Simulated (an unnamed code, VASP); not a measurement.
## Sr2Tl: VASP beside the unnamed code

File INCAR:

```
SYSTEM = Sr2Tl
PREC     = Accurate       ! precision mode
ENCUT    = 520            ! plane-wave cutoff, eV
EDIFF    = 1E-7           ! SCF threshold, eV
ISMEAR   = 0              ! smearing method
SIGMA    = 0.1            ! smearing width, eV
LREAL    = .False.        ! projectors in reciprocal space
LASPH    = .True.         ! aspherical terms in the spheres
NELM     = 60             ! most SCF steps
ALGO     = Fast           ! electronic algorithm
ISIF     = 2              ! what is computed and relaxed
LWAVE    = .False.        ! write WAVECAR
LCHARG   = .False.        ! write CHGCAR
GGA      = PE             ! functional
NBANDS   = 42             ! bands
```

The input KPOINTS:

```
regular mesh
0
Gamma
  6 6 6
  0 0 0
```

Contents of POSCAR:

```
Sr2Tl
1.0
   -2.6957445844      2.6957445844      6.7760406807
    2.6957445844     -2.6957445844      6.7760406807
    2.6957445844      2.6957445844     -6.7760406807
Sr Tl
4 2
Direct
    0.2066000000      0.2066000000      0.0000000000
    0.9566000000      0.4566000000      0.5000000000
    0.5434000000      0.0434000000      0.5000000000
    0.7934000000      0.7934000000      0.0000000000
    0.0000000000      0.0000000000      0.0000000000
    0.7500000000      0.2500000000      0.5000000000
```

Input for the unnamed code:

```yaml
crystal:
  lattice:
    - [-2.6957445844, 2.6957445844, 6.7760406807]
    - [2.6957445844, -2.6957445844, 6.7760406807]
    - [2.6957445844, 2.6957445844, -6.7760406807]
  atoms:
    - { symbol: Sr, position: [0.2066, 0.2066, 0.0] }
    - { symbol: Sr, position: [0.9566, 0.4566, 0.5] }
    - { symbol: Sr, position: [0.5434, 0.0434, 0.5] }
    - { symbol: Sr, position: [0.7934, 0.7934, 0.0] }
    - { symbol: Tl, position: [0.0, 0.0, 0.0] }
    - { symbol: Tl, position: [0.75, 0.25, 0.5] }
basis:
  ecutwfc: 420
kpoints:
  mp_grid: { grid: [6, 6, 6] }
hamiltonian:
  xc: pbe
scf:
  occupations: { method: gaussian, width: 0.1 }
  lower_state_search: "off"
output:
  forces: true
  stress: true
  eigenvalues: true
```

Alike in both runs: task single point; functional PBE; k mesh 6 × 6 × 6; occupations gaussian, width 0.1 eV; no spin polarisation.

|  | VASP | unnamed code |
| --- | --- | --- |
| version | VASP 6.6.1 | unnamed code |
| potentials or method | VASP PAW PBE potentials, release 64 (Sr_sv, Tl_d) | scalar-relativistic, plane waves, PAW |
| plane-wave cutoff (eV) | 520 | 420 |
| valence electrons in the cell | 66 | 66 |

|  | VASP | unnamed code | unnamed code less VASP |
| --- | --- | --- | --- |
| gap on the k mesh at the Fermi level (eV) | none | none | - |
| pressure (GPa) | 25.5 | 25.2 | -0.23 |
| traceless stress, the component that is largest in VASP (GPa) | 1.76 | 1.74 | -0.017 |
| rms of the force components (eV/Å) | 0.863 | 0.855 | -0.0084 |

Atom by atom the forces differ by 0.008 eV/Å (rms over components). A gap of «none» marks a metal or a gap that the smearing closes.

Spin-orbit coupling is off throughout.

How long it took:

|  | VASP | unnamed code |
| --- | --- | --- |
| wall time | not given | 16 s |
| run on | 1 core | 1 thread |
| processor | AMD EPYC 9R45 (Zen 5) | Arm Neoverse V1 |
| launch command | `mpirun -np 1 vasp_std > vasp.out` | `dft run input.yaml --threads 1 --pin off --max-ram 2560MiB --backend cpu --events-out ev --progress --plain --runs-dir out` |

Each time is that of a single run on a host shared with other jobs, which can slow it. A run may also have computed things that aren't shown. The unnamed code was a development build. These times show the scale of the cost.
